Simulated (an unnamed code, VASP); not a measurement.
# KF in VASP and in the unnamed code

```
CELL_PARAMETERS angstrom
0.00000 2.65342 2.65342
2.65342 0.00000 2.65342
2.65342 2.65342 0.00000
ATOMIC_POSITIONS crystal
K 0.00000 0.00000 0.00000
F 0.50000 0.50000 0.50000
```

Alike in both runs: functional PBEsol; k mesh 8 × 8 × 8; occupations gaussian, width 0.02 eV; no spin polarisation.

The unnamed code relaxed the structure, and its values are those at the end. VASP's run is a single point on that final structure, the one shown.

```csv
,VASP,unnamed code
version,VASP 6.6.1,unnamed code
potentials or method,"VASP PAW PBE potentials, release 64 (K_sv, F)","scalar-relativistic, plane waves, PAW"
plane-wave cutoff (eV),520,420
valence electrons in the cell,16,16
```

```csv
,VASP,unnamed code,unnamed code less VASP
gap on the k mesh at the Fermi level (eV),6.13,6.15,+0.017
least direct gap on the mesh (eV),6.13,6.15,+0.017
pressure (GPa),0.1,0.0,-0.06
```

VASP's potentials were made for PBE, not for PBEsol.
